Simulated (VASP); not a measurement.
# GaN (Fm-3m) in VASP: single point with HSE06

Aim: the single point of GaN with HSE06.

Everything below comes from runs of VASP 6.6.1. Logs are shortened: lines on timing, memory, paths and dates and some standing lists are left out, and cuts for length are marked.

## (1) The cell of the first run

Symmetry: Fm-3m, No. 225, cubic system. Conventional cell: a = 4.217 Å, b = 4.217 Å, c = 4.217 Å, α = 90.00°, β = 90.00°, γ = 90.00°. Within 2.8 Å of Ga (site symmetry m-3m) lie 6 N at 2.11 Å. N (site symmetry m-3m) has 6 Ga at 2.11 Å within 2.8 Å.

## (2) Single point, HSE06

The input, POSCAR:

```
GaN
1.0
    0.0000000000      2.1085153661      2.1085153661
    2.1085153661      0.0000000000      2.1085153661
    2.1085153661      2.1085153661      0.0000000000
Ga N
1 1
Direct
    0.5000000000      0.5000000000      0.5000000000
    0.0000000000      0.0000000000      0.0000000000
```

The input, INCAR.step1:

```
SYSTEM = GaN
PREC = Accurate
ENCUT = 520
EDIFF = 1E-5
ISMEAR = 0
SIGMA = 0.01
LREAL = .FALSE.
LASPH = .TRUE.
NELM = 80
ALGO = Normal
ISIF = 2
LWAVE = .TRUE.
NBANDS = 16
GGA = PE
```

The input, INCAR.step2:

```
SYSTEM = GaN
PREC = Accurate
ENCUT = 520
EDIFF = 1E-7
ISMEAR = 0
SIGMA = 0.01
LREAL = .FALSE.
LASPH = .TRUE.
NELM = 80
ALGO = Normal
ISIF = 2
LWAVE = .FALSE.
LCHARG = .TRUE.
GGA = PE
LHFCALC = .TRUE.
HFSCREEN = 0.2079
PRECFOCK = Normal
LELF = .TRUE.
LVHAR = .TRUE.
NBANDS = 16
ISTART = 1
```

The input, KPOINTS:

```
regular mesh
0
G
  6 6 6
  0 0 0
```

Potentials or basis: VASP PAW PBE potentials, release 64 (Ga_d, N).

Run with:

```sh
$ cat potpaw_PBE.64/Ga_d/POTCAR potpaw_PBE.64/N/POTCAR > POTCAR
$ cp INCAR.step1 INCAR
$ mpirun -np 1 vasp_std > vasp.out
$ cp INCAR.step2 INCAR
$ mpirun -np 1 vasp_std > vasp.out
```

OUTCAR:

```text
SYSTEM = GaN
   PREC = Accurate
   ENCUT = 520
   EDIFF = 1E-7
   ISMEAR = 0
   LREAL = .FALSE.
   LASPH = .TRUE.
   NELM = 80
   ISIF = 2
   GGA = PE
   LHFCALC = .TRUE.
   HFSCREEN = 0.2079
   PRECFOCK = Normal
   ISTART = 1

 ion  position               nearest neighbor table
   1  0.500  0.500  0.500-   2 2.11   2 2.11   2 2.11   2 2.11   2 2.11   2 2.11
   2  0.000  0.000  0.000-   1 2.11   1 2.11   1 2.11   1 2.11   1 2.11   1 2.11

  LATTYP: Found a face centered cubic cell.
 ALAT       =     4.2170307322

  Lattice vectors:

 A1 = (   0.0000000000,   2.1085153661,   2.1085153661)
 A2 = (   2.1085153661,   0.0000000000,   2.1085153661)
 A3 = (   2.1085153661,   2.1085153661,   0.0000000000)

Analysis of symmetry for initial positions (statically):
=====================================================================
 Subroutine PRICEL returns:
 Original cell was already a primitive cell.

 Routine SETGRP: Setting up the symmetry group for a
 face centered cubic supercell.

 Subroutine GETGRP returns: Found 48 space group operations
 (whereof 48 operations were pure point group operations)
 out of a pool of 48 trial point group operations.

The static configuration has the point symmetry O_h .

Analysis of symmetry for dynamics (positions and initial velocities):
=====================================================================
 Subroutine PRICEL returns:
 Original cell was already a primitive cell.

 Routine SETGRP: Setting up the symmetry group for a
 face centered cubic supercell.

 Subroutine GETGRP returns: Found 48 space group operations
 (whereof 48 operations were pure point group operations)
 out of a pool of 48 trial point group operations.

The dynamic configuration has the point symmetry O_h .

 Subroutine INISYM returns: Found 48 space group operations
 (whereof 48 operations are pure point group operations),
 and found     1 'primitive' translations

----------------------------------------------------------------------------------------

                                     Primitive cell

  volume of cell :      18.7482

  direct lattice vectors                    reciprocal lattice vectors
     0.000000000  2.108515366  2.108515366    -0.237133676  0.237133676  0.237133676
     2.108515366  0.000000000  2.108515366     0.237133676 -0.237133676  0.237133676
     2.108515366  2.108515366  0.000000000     0.237133676  0.237133676 -0.237133676

  length of vectors
     2.981891027  2.981891027  2.981891027     0.410727575  0.410727575  0.410727575

  position of ions in fractional coordinates (direct lattice)
     0.500000000  0.500000000  0.500000000
     0.000000000  0.000000000  0.000000000

  ion indices of the primitive-cell ions
   primitive index   ion index
                 1           1
                 2           2

----------------------------------------------------------------------------------------

 KPOINTS: regular mesh

Automatic generation of k-mesh.
 Grid dimensions read from file:
 generate k-points for:    6    6    6

 Generating k-lattice:

  Cartesian coordinates                     Fractional coordinates (reciprocal lattice)
    -0.039522279  0.039522279  0.039522279     0.166666667  0.000000000  0.000000000
     0.039522279 -0.039522279  0.039522279     0.000000000  0.166666667  0.000000000
     0.039522279  0.039522279 -0.039522279     0.000000000  0.000000000  0.166666667

  Length of vectors
     0.068454596  0.068454596  0.068454596

  Shift w.r.t. Gamma in fractional coordinates (k-lattice)
     0.000000000  0.000000000  0.000000000

 Subroutine IBZKPT returns following result:
 ===========================================

 Found     16 irreducible k-points:

 Following reciprocal coordinates:
            Coordinates               Weight
  0.000000  0.000000  0.000000      1.000000
  0.166667  0.000000  0.000000      8.000000
  0.333333  0.000000  0.000000      8.000000
  0.500000  0.000000  0.000000      4.000000
  0.166667  0.166667  0.000000      6.000000
  0.333333  0.166667  0.000000     24.000000
[... 8 lines left out ...]
 -0.333333  0.333333  0.166667     24.000000
 -0.333333  0.500000  0.166667     12.000000
   k-points           NKPTS =     16   k-points in BZ     NKDIM =    216   number of bands    NBANDS=     16
   number of dos      NEDOS =    301   number of ions     NIONS =      2
   total plane-waves  NPLWV =  13824
   dimension x,y,z NGX =    24 NGY =   24 NGZ =   24
   dimension x,y,z NGXF=    48 NGYF=   48 NGZF=   48
   ions per type =               1   1
   NGX,Y,Z   is equivalent  to a cutoff of  13.38, 13.38, 13.38 a.u.
   NGXF,Y,Z  is equivalent  to a cutoff of  26.76, 26.76, 26.76 a.u.
 SYSTEM =  GaN
   PREC   = accura    normal or accurate (medium, high low for compatibility)
   ISTART =      1    job   : 0-new  1-cont  2-samecut
   ICHARG =      0    charge: 1-file 2-atom 10-const
   ISPIN  =      1    spin polarized calculation?
   LNONCOLLINEAR =      F non collinear calculations
   LSORBIT =      F    spin-orbit coupling
   LASPH  =      T    aspherical Exc in radial PAW
   ENCUT  =  520.0 eV  38.22 Ry    6.18 a.u.   5.54  5.54  5.54*2*pi/ulx,y,z
   NELM   =     80;   NELMIN=  2; NELMDL=  0     # of ELM steps
   EDIFF  = 0.1E-06   stopping-criterion for ELM
   LREAL  =      F    real-space projection
   EDIFFG = 0.1E-05   stopping-criterion for IOM
   NSW    =      0    number of steps for IOM
   IBRION =     -1    ionic relax: 0-MD 1-quasi-New 2-CG
   NFREE  =      0    steps in history (QN), initial steepest desc. (CG)
   ISIF   =      2    stress and relaxation
   ISYM   =      3    0-nonsym 1-usesym 2-fastsym
   POTIM  = 0.5000    time-step for ionic-motion
   TEBEG  =    0.0;   TEEND  =   0.0 temperature during run
   PSTRESS=    0.0 pullay stress
   NELECT =      18.0000    total number of electrons
   NUPDOWN=      -1.0000    fix difference up-down
   EMIN   =  10.00;   EMAX   =-10.00  energy-range for DOS
   EFERMI =   0.00;   METHOD = LEGACY
   ISMEAR =     0;   SIGMA  =   0.01  broadening in eV -4-tet -1-fermi 0-gaus
   EFERMI_NEDOS =   21; number of points for ismear=-14 and -15
   IALGO  =     38    algorithm
   IMIX   =      1    mixing-type and parameters
     AMIX     =   0.40;   BMIX     =  1.00
     AMIX_MAG =   1.60;   BMIX_MAG =  1.00
  volume/ion in A,a.u.               =       9.37        63.26
  Fermi-wavevector in a.u.,A,eV,Ry     =   1.615024  3.051952 35.488097  2.608302
  Thomas-Fermi vector in A             =   2.709838
   LORBIT       =      0    0 simple, 1 ext, 2 COOP (PROOUT), +10 PAW based schemes
   GGA     = PE    functional components
   LHFCALC =     T    Hartree Fock is set to
   PRECFOCK=normal    Normal, Fast or Accurate (Low or Medium for compatibility)
   ENCUT4O =  -1.0   cutoff for four orbital integrals eV
   NKREDX  =     1    reduce k-point grid by
   NKREDY  =     1    reduce k-point grid by
   NKREDZ  =     1    reduce k-point grid by
   AEXX    =    0.2500 exact exchange contribution
   HFSCREEN=    0.2079 screening length (either q_TF or 0.3 A-1)
   HFSCREENC=   0.2079 screening length for correlation (either q_TF or 0.3 A-1)
   ENCUTFOCK=  -1.0 apply spherical cutoff to Coloumb kernel
   IVDW    =     0    specifies the selected vdW correction
   LEPSILON=     F    determine dielectric tensor
   LRPA    =     F    only Hartree local field effects (RPA)
 non-spin polarized calculation
 Gauss-broadening in eV      SIGMA  =   0.01
  energy-cutoff  :      520.00
  volume of cell :       18.75
 maximum number of plane-waves:       531
 NGX is ok and might be reduce to    24

 number of electron      18.0000008 magnetization

 Free energy of the ion-electron system (eV)
  ---------------------------------------------------
  ext. energy  EPLUGINS =         0.00000000
  ---------------------------------------------------
  free energy    TOTEN  =       -13.77993619 eV

  energy without entropy =      -13.77993619  energy(sigma->0) =      -13.77993619

 E-fermi :   7.2804     XC(G=0): -10.6808

 val. band max:        7.2346248337   @ k =  -0.1667   0.1667   0.0000
 cond. band min:       9.1226996277   @ k =   0.5000   0.5000   0.0000
 fundamental gap:      1.8880747940
 Fermi energy:         7.2804123040

 k-point     1 :       0.0000    0.0000    0.0000
  band No.  band energies     occupation
      1     -11.7766      2.00000
      2      -9.0318      2.00000
      3      -9.0318      2.00000
      4      -9.0318      2.00000
      5      -8.9945      2.00000
      6      -8.9945      2.00000
[... 8 lines left out ...]
     15      25.2323      0.00000
     16      25.2323      0.00000

 k-point     2 :       0.1667    0.0000    0.0000
  band No.  band energies     occupation
      1     -11.2056      2.00000
      2      -9.0595      2.00000
      3      -9.0595      2.00000
      4      -9.0481      2.00000
      5      -8.9735      2.00000
      6      -8.9735      2.00000
[... 8 lines left out ...]
     15      25.4639      0.00000
     16      25.4639      0.00000

 k-point     3 :       0.3333    0.0000    0.0000
  band No.  band energies     occupation
      1      -9.7473      2.00000
      2      -9.1705      2.00000
      3      -9.1705      2.00000
      4      -9.0373      2.00000
      5      -8.8736      2.00000
      6      -8.8736      2.00000
[... 8 lines left out ...]
     15      28.5888      0.00000
     16      28.5889      0.00000

 k-point     4 :       0.5000    0.0000    0.0000
  band No.  band energies     occupation
      1      -9.2260      2.00000
      2      -9.2260      2.00000
      3      -9.2014      2.00000
      4      -8.8225      2.00000
      5      -8.8225      2.00000
      6      -8.4498      2.00000
[... 8 lines left out ...]
     15      32.4077      0.00000
     16      32.4077      0.00000
[... 172 lines left out ...]
 k-point    14 :       0.5000    0.3333    0.1667
  band No.  band energies     occupation
      1     -10.1767      2.00000
      2      -9.0953      2.00000
      3      -9.0748      2.00000
      4      -8.9299      2.00000
      5      -8.8397      2.00000
      6      -7.3466      2.00000
[... 8 lines left out ...]
     15      31.1924      0.00000
     16      33.5609      0.00000

 k-point    15 :      -0.3333    0.3333    0.1667
  band No.  band energies     occupation
      1     -10.1474      2.00000
      2      -9.1181      2.00000
      3      -9.0301      2.00000
      4      -8.9951      2.00000
      5      -8.7950      2.00000
      6      -6.3150      2.00000
[... 8 lines left out ...]
     15      27.9651      0.00000
     16      35.2536      0.00000

 k-point    16 :      -0.3333    0.5000    0.1667
  band No.  band energies     occupation
      1     -10.3946      2.00000
      2      -9.1187      2.00000
      3      -9.0101      2.00000
      4      -8.9007      2.00000
      5      -8.7598      2.00000
      6      -5.5649      2.00000
[... 8 lines left out ...]
     15      30.9854      0.00000
     16      37.1152      0.00000

------------------------ aborting loop because EDIFF is reached ----------------------------------------

  FORCE on cell =-STRESS in cart. coord.  units (eV):
  Direction    XX          YY          ZZ          XY          YZ          ZX
  --------------------------------------------------------------------------------------
  -------------------------------------------------------------------------------------
  Total       -0.0553414     -0.0553414     -0.0553414      0.0000000      0.0000000     -0.0000000
  in kB       -4.7293380     -4.7293380     -4.7293380      0.0000000      0.0000000     -0.0000000
  external PRESSURE =      -4.7293380 kB  Pullay stress =       0.0000000 kB

 VOLUME and BASIS-vectors are now :
 -----------------------------------------------------------------------------
  energy-cutoff  :      520.00
  volume of cell :       18.75
      direct lattice vectors                 reciprocal lattice vectors
     0.000000000  2.108515366  2.108515366    -0.237133676  0.237133676  0.237133676
     2.108515366  0.000000000  2.108515366     0.237133676 -0.237133676  0.237133676
     2.108515366  2.108515366  0.000000000     0.237133676  0.237133676 -0.237133676

 POSITION                                       TOTAL-FORCE (eV/Angst)
 -----------------------------------------------------------------------------------
      2.10852      2.10852      2.10852         0.000000      0.000000      0.000000
      0.00000      0.00000      0.00000        -0.000000      0.000000     -0.000000
 -----------------------------------------------------------------------------------
    total drift:                               -0.000004     -0.000006     -0.000006

  FREE ENERGIE OF THE ION-ELECTRON SYSTEM (eV)
  ---------------------------------------------------
  free  energy   TOTEN  =       -13.7799361909 eV

  energy  without entropy=      -13.7799361909  energy(sigma->0) =      -13.77993619
```

It took 30 min on 1 thread of AMD EPYC 7R13 (Zen 3), shared host; peak memory 0.22 GiB.

Results:

```
Free energy            : -13.7799 eV
Pressure               : -0.5 GPa
Band gap on the k mesh : 1.89 eV (least direct gap 4.16 eV)
```

Caveat: the k points lie up to 0.43 Å⁻¹ apart; the PAW data sets were made with another functional, which shifts forces and pressure a little. A k mesh can miss the band edges.
